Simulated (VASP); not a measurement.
# BaHg (Pm-3m) in VASP: further runs

Runs on BaHg. Level: LDA. Tasks: single point, relaxation of cell and atoms.

All numbers are computed with VASP 6.6.1; they aren't measurements. Logs are shortened: lines on timing, memory, paths and dates and some standing lists are left out, and cuts for length are marked.

### Step 1. The cell of the first run

The structure is cubic, space group Pm-3m (No. 221). Conventional cell: a = 4.032 Å, b = 4.032 Å, c = 4.032 Å, α = 90.00°, β = 90.00°, γ = 90.00°. Ba (site symmetry m-3m) has 8 Hg at 3.49 Å and 6 Ba at 4.03 Å within 4.6 Å. Hg (site symmetry m-3m) has 8 Ba at 3.49 Å and 6 Hg at 4.03 Å within 4.6 Å.

### Step 2. Single point, LDA

Contents of INCAR:

```
SYSTEM = BaHg
PREC     = Accurate       ! precision mode
ENCUT    = 500            ! plane-wave cutoff, eV
EDIFF    = 1E-6           ! SCF threshold, eV
ISMEAR   = 1              ! smearing method
SIGMA    = 0.02           ! smearing width, eV
LREAL    = .False.        ! projectors in reciprocal space
LASPH    = .True.         ! aspherical terms in the spheres
NELM     = 120            ! most SCF steps
ALGO     = Normal         ! electronic algorithm
ISIF     = 2              ! what is computed and relaxed
LWAVE    = .False.        ! write WAVECAR
LCHARG   = .False.        ! write CHGCAR
NBANDS   = 18             ! bands
GGA_COMPAT= .False.
```

Contents of KPOINTS:

```
Automatic mesh
0
Gamma
  6 6 6
  0 0 0
```

Contents of POSCAR:

```
BaHg
1.0
    4.0321049658      0.0000000000      0.0000000000
    0.0000000000      4.0321049658      0.0000000000
    0.0000000000      0.0000000000      4.0321049658
Ba Hg
1 1
Direct
    0.0000000000      0.0000000000      0.0000000000
    0.5000000000      0.5000000000      0.5000000000
```

Potentials or basis: VASP PAW LDA potentials, release 64 (Ba_sv, Hg).

Launch:

```
> cat potpaw_LDA.64/Ba_sv/POTCAR potpaw_LDA.64/Hg/POTCAR > POTCAR
> mpirun -np 1 vasp_std > vasp.out
```

OUTCAR:

```text
SYSTEM = BaHg
   PREC = Accurate
   ENCUT = 500
   EDIFF = 1E-6
   ISMEAR = 1
   LREAL = .False.
   LASPH = .True.
   NELM = 120
   ISIF = 2

 ion  position               nearest neighbor table
   1  0.000  0.000  0.000-   2 3.49   2 3.49   2 3.49   2 3.49   2 3.49   2 3.49   2 3.49   2 3.49

   2  0.500  0.500  0.500-   1 3.49   1 3.49   1 3.49   1 3.49   1 3.49   1 3.49   1 3.49   1 3.49

  LATTYP: Found a simple cubic cell.
 ALAT       =     4.0321049658

  Lattice vectors:

 A1 = (   4.0321049658,   0.0000000000,   0.0000000000)
 A2 = (   0.0000000000,   4.0321049658,   0.0000000000)
 A3 = (   0.0000000000,   0.0000000000,   4.0321049658)

Analysis of symmetry for initial positions (statically):
=====================================================================
 Subroutine PRICEL returns:
 Original cell was already a primitive cell.

 Routine SETGRP: Setting up the symmetry group for a
 simple cubic supercell.

 Subroutine GETGRP returns: Found 48 space group operations
 (whereof 48 operations were pure point group operations)
 out of a pool of 48 trial point group operations.

The static configuration has the point symmetry O_h .

Analysis of symmetry for dynamics (positions and initial velocities):
=====================================================================
 Subroutine PRICEL returns:
 Original cell was already a primitive cell.

 Routine SETGRP: Setting up the symmetry group for a
 simple cubic supercell.

 Subroutine GETGRP returns: Found 48 space group operations
 (whereof 48 operations were pure point group operations)
 out of a pool of 48 trial point group operations.

The dynamic configuration has the point symmetry O_h .

 Subroutine INISYM returns: Found 48 space group operations
 (whereof 48 operations are pure point group operations),
 and found     1 'primitive' translations

----------------------------------------------------------------------------------------

                                     Primitive cell

  volume of cell :      65.5534

  direct lattice vectors                    reciprocal lattice vectors
     4.032104966  0.000000000  0.000000000     0.248009417  0.000000000  0.000000000
     0.000000000  4.032104966  0.000000000     0.000000000  0.248009417  0.000000000
     0.000000000  0.000000000  4.032104966     0.000000000  0.000000000  0.248009417

  length of vectors
     4.032104966  4.032104966  4.032104966     0.248009417  0.248009417  0.248009417

  position of ions in fractional coordinates (direct lattice)
     0.000000000  0.000000000  0.000000000
[... 72 lines left out ...]
   NELM   =    120;   NELMIN=  2; NELMDL= -5     # of ELM steps
   EDIFF  = 0.1E-05   stopping-criterion for ELM
   LREAL  =      F    real-space projection
   EDIFFG = 0.1E-04   stopping-criterion for IOM
   NSW    =      0    number of steps for IOM
   IBRION =     -1    ionic relax: 0-MD 1-quasi-New 2-CG
   NFREE  =      0    steps in history (QN), initial steepest desc. (CG)
   ISIF   =      2    stress and relaxation
   ISYM   =      2    0-nonsym 1-usesym 2-fastsym
   POTIM  = 0.5000    time-step for ionic-motion
   TEBEG  =    0.0;   TEEND  =   0.0 temperature during run
   PSTRESS=    0.0 pullay stress
   NELECT =      22.0000    total number of electrons
   NUPDOWN=      -1.0000    fix difference up-down
   EMIN   =  10.00;   EMAX   =-10.00  energy-range for DOS
   EFERMI =   0.00;   METHOD = LEGACY
   ISMEAR =     1;   SIGMA  =   0.02  broadening in eV -4-tet -1-fermi 0-gaus
   EFERMI_NEDOS =   21; number of points for ismear=-14 and -15
   IALGO  =     38    algorithm
   IMIX   =      4    mixing-type and parameters
     AMIX     =   0.40;   BMIX     =  1.00
     AMIX_MAG =   1.60;   BMIX_MAG =  1.00
  volume/ion in A,a.u.               =      32.78       221.19
  Fermi-wavevector in a.u.,A,eV,Ry     =   1.137672  2.149889 17.610001  1.294299
  Thomas-Fermi vector in A             =   2.274377
   LORBIT       =      0    0 simple, 1 ext, 2 COOP (PROOUT), +10 PAW based schemes
   GGA     = CA    functional components
   LHFCALC =     F    Hartree Fock is set to
   AEXX    =    0.0000 exact exchange contribution
   IVDW    =     0    specifies the selected vdW correction
   LEPSILON=     F    determine dielectric tensor
   LRPA    =     F    only Hartree local field effects (RPA)
 non-spin polarized calculation
 Methfessel and Paxton  Order N= 1 SIGMA  =   0.02
  energy-cutoff  :      500.00
  volume of cell :       65.55
 maximum number of plane-waves:      1743
 NGX is ok and might be reduce to    30

 number of electron      22.0000002 magnetization

 Free energy of the ion-electron system (eV)
  ---------------------------------------------------
  ext. energy  EPLUGINS =         0.00000000
  ---------------------------------------------------
  free energy    TOTEN  =        -4.39294757 eV

  energy without entropy =       -4.39272727  energy(sigma->0) =       -4.39287414

 E-fermi :   2.9336     XC(G=0):  -9.8216

 val. band max:        2.9293434370   @ k =   0.5000   0.5000   0.1667
 cond. band min:       2.9526997134   @ k =   0.5000   0.5000   0.3333
 fundamental gap:      0.0233562764
 Fermi energy:         2.9336212107

 k-point     1 :       0.0000    0.0000    0.0000
  band No.  band energies     occupation
      1     -25.2590      2.00000
      2     -10.2481      2.00000
      3     -10.2481      2.00000
      4     -10.2481      2.00000
      5      -4.5065      2.00000
      6      -4.5065      2.00000
[... 397 lines left out ...]
      5      -4.1814      2.00000
      6      -4.1814      2.00000
[... 10 lines left out ...]
     17       9.8150      0.00000
     18       9.8150      0.00000

------------------------ aborting loop because EDIFF is reached ----------------------------------------

  FORCE on cell =-STRESS in cart. coord.  units (eV):
  Direction    XX          YY          ZZ          XY          YZ          ZX
  --------------------------------------------------------------------------------------
  -------------------------------------------------------------------------------------
  Total        0.2590903      0.2590903      0.2590903     -0.0000000      0.0000000     -0.0000000
  in kB        6.3323694      6.3323694      6.3323694     -0.0000000      0.0000000     -0.0000000
  external PRESSURE =       6.3323694 kB  Pullay stress =       0.0000000 kB

 VOLUME and BASIS-vectors are now :
 -----------------------------------------------------------------------------
  energy-cutoff  :      500.00
  volume of cell :       65.55
      direct lattice vectors                 reciprocal lattice vectors
     4.032104966  0.000000000  0.000000000     0.248009417  0.000000000  0.000000000
     0.000000000  4.032104966  0.000000000     0.000000000  0.248009417  0.000000000
     0.000000000  0.000000000  4.032104966     0.000000000  0.000000000  0.248009417

 POSITION                                       TOTAL-FORCE (eV/Angst)
 -----------------------------------------------------------------------------------
      0.00000      0.00000      0.00000         0.000000      0.000000      0.000000
      2.01605      2.01605      2.01605         0.000000      0.000000      0.000000
 -----------------------------------------------------------------------------------
    total drift:                                0.000000      0.000000      0.000000

  FREE ENERGIE OF THE ION-ELECTRON SYSTEM (eV)
  ---------------------------------------------------
  free  energy   TOTEN  =        -4.3929475716 eV

  energy  without entropy=       -4.3927272717  energy(sigma->0) =       -4.39287414
```

OSZICAR:

```text
N       E                     dE             d eps       ncg     rms          rms(c)
DAV:   1     0.147132567212E+03    0.14713E+03   -0.10391E+04   720   0.109E+03
DAV:   2     0.179546960572E+01   -0.14534E+03   -0.13914E+03   820   0.255E+02
DAV:   3    -0.460447963932E+01   -0.63999E+01   -0.63716E+01   938   0.533E+01
DAV:   4    -0.470920151644E+01   -0.10472E+00   -0.10466E+00   936   0.539E+00
DAV:   5    -0.470995798427E+01   -0.75647E-03   -0.75638E-03   914   0.400E-01    0.438E+00
DAV:   6    -0.441206108951E+01    0.29790E+00   -0.92219E-01   778   0.730E+00    0.233E+00
DAV:   7    -0.439852006479E+01    0.13541E-01   -0.48230E-02   802   0.127E+00    0.137E+00
DAV:   8    -0.439298759297E+01    0.55325E-02   -0.63699E-03   898   0.759E-01    0.146E-01
DAV:   9    -0.439295263052E+01    0.34962E-04   -0.32039E-04   862   0.137E-01    0.562E-02
DAV:  10    -0.439294698895E+01    0.56416E-05   -0.28966E-05  1126   0.328E-02    0.100E-02
DAV:  11    -0.439294757158E+01   -0.58263E-06   -0.42326E-06   724   0.136E-02
   1 F= -.43929476E+01 E0= -.43928741E+01  d E =-.220300E-03
```

stdout:

```text
POSCAR found type information on POSCAR BaHg
 POSCAR found :  2 types and       2 ions
 scaLAPACK will be used
 LDA part: xc-table for (Slater(with rela. corr.)+CA(PZ))
 , standard interpolation
 POSCAR, INCAR and KPOINTS ok, starting setup
 FFT: planning ... GRIDC
 FFT: planning ... GRID_SOFT
 FFT: planning ... GRID
 WAVECAR not read
 entering main loop
```

Run time: 22 s. Hardware: 1 thread of Intel Xeon 8259CL, shared host; peak memory 0.16 GiB.

Results:

```
Free energy            : -4.3929 eV
Pressure               : 0.6 GPa
Band gap on the k mesh : zero (bands 11 and 12 overlap by 2.38 eV)
```

Caveat: spin-orbit coupling is left out, which moves the levels of the heavy elements.

(Continued in part 2 of 2.)

The gap in the log of VASP goes by the Fermi energy; the results here count the filled bands.